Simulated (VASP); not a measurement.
# Si2Ru2N (P-3m1) in VASP: further runs, part 2 of 2

VASP 6.6.1. The steps go on from the part before.

### Step 3. Relaxation of cell and atoms, PBE, collinear spin, ferromagnetic start

This run uses another cell than the first one, of 11.54 Å³/atom.

Input file INCAR:

```
SYSTEM = Si2Ru2N
PREC = Accurate
ENCUT = 600
EDIFF = 1E-7
ISMEAR = 0
SIGMA = 0.1
LREAL = .FALSE.
LASPH = .TRUE.
NELM = 150
ALGO = Normal
ISIF = 3
LWAVE = .FALSE.
LCHARG = .FALSE.
ISPIN = 2
MAGMOM = 0 0 1 1 0
LORBIT = 11
LMAXMIX = 4
GGA = PE
IBRION = 2
NSW = 90
EDIFFG = -0.04
```

Input file KPOINTS:

```
Automatic mesh
0
G
  6 6 2
  0 0 0
```

Input file POSCAR:

```
Si2Ru2N
1.0
    2.9430462500      0.0000000000      0.0000000000
   -1.4715231200      2.5487528100      0.0000000000
    0.0000000000      0.0000000000      7.6947738800
Si Ru N
2 2 1
Direct
    0.3333333300      0.6666666700      0.1410000000
    0.6666666700      0.3333333300      0.8590000000
    0.3333333300      0.6666666700      0.6670000000
    0.6666666700      0.3333333300      0.3330000000
    0.0000000000      0.0000000000      0.0000000000
```

Potentials or basis: VASP PAW PBE potentials, release 64 (Si, Ru_pv, N).

On the command line:

```console
$ cat potpaw_PBE.64/Si/POTCAR potpaw_PBE.64/Ru_pv/POTCAR potpaw_PBE.64/N/POTCAR > POTCAR
$ mpirun -np 1 vasp_std > vasp.out
```

OUTCAR:

```text
SYSTEM = Si2Ru2N
   PREC = Accurate
   ENCUT = 600
   EDIFF = 1E-7
   ISMEAR = 0
   LREAL = .FALSE.
   LASPH = .TRUE.
   NELM = 150
   ISIF = 3
   ISPIN = 2
   LORBIT = 11
   GGA = PE
   IBRION = 2
   NSW = 90
   EDIFFG = -0.04

 ion  position               nearest neighbor table
   1  0.333  0.667  0.141-   5 2.02   5 2.02   5 2.02   4 2.25   4 2.25   4 2.25   2 2.76   2 2.76
                             2 2.76
   2  0.667  0.333  0.859-   5 2.02   5 2.02   5 2.02   3 2.25   3 2.25   3 2.25   1 2.76   1 2.76
                             1 2.76
   3  0.333  0.667  0.667-   2 2.25   2 2.25   2 2.25   4 3.08   4 3.08   4 3.08
   4  0.667  0.333  0.333-   1 2.25   1 2.25   1 2.25   3 3.08   3 3.08   3 3.08
   5  0.000  0.000  0.000-   1 2.02   2 2.02   1 2.02   2 2.02   2 2.02   1 2.02

  LATTYP: Found a hexagonal cell.
 ALAT       =     2.9430462500
 C/A-ratio  =     2.6145609774

  Lattice vectors:

 A1 = (   2.9430462500,   0.0000000000,   0.0000000000)
 A2 = (  -1.4715231200,   2.5487528100,   0.0000000000)
 A3 = (   0.0000000000,   0.0000000000,   7.6947738800)

Analysis of symmetry for initial positions (statically):
=====================================================================
 Subroutine PRICEL returns:
 Original cell was already a primitive cell.

 Routine SETGRP: Setting up the symmetry group for a
 hexagonal supercell.

 Subroutine GETGRP returns: Found 12 space group operations
 (whereof 12 operations were pure point group operations)
 out of a pool of 24 trial point group operations.

The static configuration has the point symmetry D_3d.

Analysis of symmetry for dynamics (positions and initial velocities):
=====================================================================
 Subroutine PRICEL returns:
 Original cell was already a primitive cell.

 Routine SETGRP: Setting up the symmetry group for a
 hexagonal supercell.

 Subroutine GETGRP returns: Found 12 space group operations
 (whereof 12 operations were pure point group operations)
 out of a pool of 24 trial point group operations.

The dynamic configuration has the point symmetry D_3d.

Analysis of structural, dynamic, and magnetic symmetry:
=====================================================================
 Subroutine PRICEL returns:
 Original cell was already a primitive cell.

 Routine SETGRP: Setting up the symmetry group for a
 hexagonal supercell.

 Subroutine GETGRP returns: Found 12 space group operations
 (whereof 12 operations were pure point group operations)
 out of a pool of 24 trial point group operations.

The overall configuration has the point symmetry D_3d.

 Subroutine INISYM returns: Found 12 space group operations
 (whereof 12 operations are pure point group operations),
 and found     1 'primitive' translations

----------------------------------------------------------------------------------------

                                     Primitive cell

  volume of cell :      57.7192

  direct lattice vectors                    reciprocal lattice vectors
     2.943046250  0.000000000  0.000000000     0.339783991  0.196174378  0.000000000
    -1.471523120  2.548752810  0.000000000     0.000000000  0.392348758  0.000000000
     0.000000000  0.000000000  7.694773880     0.000000000  0.000000000  0.129958335

  length of vectors
     2.943046250  2.943046241  7.694773880     0.392348757  0.392348758  0.129958335
[... 90 lines left out ...]
   EFERMI =   0.00;   METHOD = LEGACY
   ISMEAR =     0;   SIGMA  =   0.10  broadening in eV -4-tet -1-fermi 0-gaus
   EFERMI_NEDOS =   21; number of points for ismear=-14 and -15
   IALGO  =     38    algorithm
   IMIX   =      4    mixing-type and parameters
     AMIX     =   0.40;   BMIX     =  1.00
     AMIX_MAG =   1.60;   BMIX_MAG =  1.00
  volume/ion in A,a.u.               =      11.54        77.90
  Fermi-wavevector in a.u.,A,eV,Ry     =   1.460705  2.760332 29.030200  2.133660
  Thomas-Fermi vector in A             =   2.577123
   LORBIT       =     11    0 simple, 1 ext, 2 COOP (PROOUT), +10 PAW based schemes
   GGA     = PE    functional components
   LHFCALC =     F    Hartree Fock is set to
   AEXX    =    0.0000 exact exchange contribution
   IVDW    =     0    specifies the selected vdW correction
   LEPSILON=     F    determine dielectric tensor
   LRPA    =     F    only Hartree local field effects (RPA)
 conjugate gradient relaxation of ions
 spin polarized calculation
 Gauss-broadening in eV      SIGMA  =   0.10
  energy-cutoff  :      600.00
  volume of cell :       57.72
 maximum number of plane-waves:      1948
 NGX is ok and might be reduce to    24

--------------------------------------- Ionic step        1  -------------------------------------------

 number of electron      40.9999993 magnetization       0.0001373

 Free energy of the ion-electron system (eV)
  ---------------------------------------------------
  ext. energy  EPLUGINS =         0.00000000
  ---------------------------------------------------
  free energy    TOTEN  =       -35.69801879 eV

  energy without entropy =      -35.68494147  energy(sigma->0) =      -35.69148013

------------------------ aborting loop because EDIFF is reached ----------------------------------------

  FORCE on cell =-STRESS in cart. coord.  units (eV):
  Direction    XX          YY          ZZ          XY          YZ          ZX
  --------------------------------------------------------------------------------------
  -------------------------------------------------------------------------------------
  Total       -1.5207262     -1.5207262     24.6364715     -0.0000000      0.0000000      0.0000000
  in kB      -42.2124865    -42.2124862    683.8619213     -0.0000001      0.0000000      0.0000000
  external PRESSURE =     199.8123162 kB  Pullay stress =       0.0000000 kB
[... 26 lines left out ...]
--------------------------------------- Ionic step        2  -------------------------------------------

 number of electron      40.9999993 magnetization       0.0000731

 E-fermi :   9.6499     XC(G=0): -12.0920

 val. band max:        9.5677066879   @ k =   0.3333   0.0000   0.5000
 cond. band min:       9.6642378663   @ k =   0.1667   0.0000   0.0000
 fundamental gap:      0.0965311783
 Fermi energy:         9.6498556694

 spin component 1

 k-point     1 :       0.0000    0.0000    0.0000
  band No.  band energies     occupation
      1     -33.0115      1.00000
      2     -32.8735      1.00000
      3     -32.8735      1.00000
      4     -32.8690      1.00000
      5     -32.8575      1.00000
      6     -32.8575      1.00000
[... 849 lines left out ...]
  FREE ENERGIE OF THE ION-ELECTRON SYSTEM (eV)
  ---------------------------------------------------
  free  energy   TOTEN  =       -37.7424888966 eV

  energy  without entropy=      -37.7248521110  energy(sigma->0) =      -37.73367050

[... ionic steps 4 to 9 ...]

--------------------------------------- Ionic step       10  -------------------------------------------

 number of electron      40.9999997 magnetization      -0.0000000

------------------------ aborting loop because EDIFF is reached ----------------------------------------
[... 75 lines left out ...]
--------------------------------------- Ionic step       12  -------------------------------------------

 number of electron      40.9999994 magnetization       0.0000000

 Free energy of the ion-electron system (eV)
  ---------------------------------------------------
  ext. energy  EPLUGINS =         0.00000000
  ---------------------------------------------------
  free energy    TOTEN  =       -38.48420481 eV

  energy without entropy =      -38.45917900  energy(sigma->0) =      -38.47169191

 E-fermi :  12.4722     XC(G=0): -13.0612

 val. band max:       12.4676486134   @ k =   0.1667   0.1667   0.0000
 cond. band min:      12.5074045851   @ k =   0.3333   0.0000   0.5000
 fundamental gap:      0.0397559717
 Fermi energy:        12.4721934141

 spin component 1

 k-point     1 :       0.0000    0.0000    0.0000
  band No.  band energies     occupation
      1     -30.5583      1.00000
      2     -30.1952      1.00000
      3     -30.1360      1.00000
      4     -30.1360      1.00000
      5     -30.0834      1.00000
      6     -30.0834      1.00000
[... 808 lines left out ...]
  FREE ENERGIE OF THE ION-ELECTRON SYSTEM (eV)
  ---------------------------------------------------
  free  energy   TOTEN  =       -38.4842048117 eV

  energy  without entropy=      -38.4591790046  energy(sigma->0) =      -38.47169191

 reached required accuracy - stopping structural energy minimisation

 total charge

# of ion       s       p       d       tot
------------------------------------------
    1        0.724   0.796   0.000   1.520
    2        0.724   0.796   0.000   1.520
    3        0.375   6.308   6.084  12.767
    4        0.375   6.308   6.084  12.767
    5        1.244   2.479   0.000   3.723
--------------------------------------------------
tot          3.442  16.687  12.168  32.298

 magnetization (x)

# of ion       s       p       d       tot
------------------------------------------
    1       -0.000  -0.000   0.000  -0.000
    2       -0.000  -0.000   0.000  -0.000
    3       -0.000   0.000   0.000   0.000
    4       -0.000   0.000   0.000   0.000
    5       -0.000   0.000   0.000   0.000
--------------------------------------------------
tot         -0.000   0.000   0.000   0.000
```

It took 3.5 min on 1 thread of Intel Xeon 6975P-C (Granite Rapids), shared host; peak memory 0.24 GiB.

What came out:

```yaml
Free_energy: -38.4842 eV
Relaxed_volume: 11.46 Å³/atom
Relaxed_cell: a = 2.812 Å, b = 2.812 Å, c = 8.370 Å, α = 90.00°, β = 90.00°, γ = 120.00°
Space_group_after_relaxing_to_0.1_Å: P-3m1 (No. 164)
Energy_gained_by_relaxing: 557.2 meV/atom
Ionic_steps: 12
Pressure_after_relaxing: -0.4 GPa
Largest_force_after_relaxing: 0.019 eV/Å
Net_moment: 0.00 μB per cell
Valence_electrons_inside_the_program's_atomic_spheres: Si 1.52; Ru 12.77; N 3.72
```

Forces on the atoms (eV/Å):
```
Si   0.000  0.000 -0.007
Si   0.000  0.000  0.007
Ru   0.000  0.000  0.019
Ru   0.000  0.000 -0.019
N    0.000  0.000  0.000
```

Stress tensor (GPa, compression positive):
```
-0.54  0.00  0.00
 0.00 -0.54  0.00
 0.00  0.00 -0.03
```

The path:
```
step  energy change (eV)  largest force (eV/Å)  pressure (GPa)  volume (Å³)
   1              0.0000                5.2537           19.98        57.72
   2             -0.6589                0.9714          -30.64        69.36
   3             -2.0445                2.5842          -18.77        63.74
   4             -2.0561                2.5856          -17.11        63.31
   5             -2.1041                1.9763           10.54        55.48
   6             -2.6145                0.3394           -6.38        59.10
   7             -2.6679                1.3052            9.33        55.75
   8             -2.7136                0.9016            2.40        57.05
   9             -2.7653                0.4030            0.24        57.30
  10             -2.7705                0.5001           -0.49        57.40
  11             -2.7844                0.1752           -0.30        57.28
  12             -2.7862                0.0194           -0.37        57.31
```

Final structure:
```
CELL_PARAMETERS angstrom
2.81196 0.00000 0.00000
-1.40598 2.43523 0.00000
0.00000 0.00000 8.36977
ATOMIC_POSITIONS crystal
Si 0.33333 0.66667 0.15680
Si 0.66667 0.33333 0.84320
Ru 0.33333 0.66667 0.63471
Ru 0.66667 0.33333 0.36529
N 0.00000 0.00000 0.00000
```

Caveat: the k points lie up to 0.43 Å⁻¹ apart in the final cell.
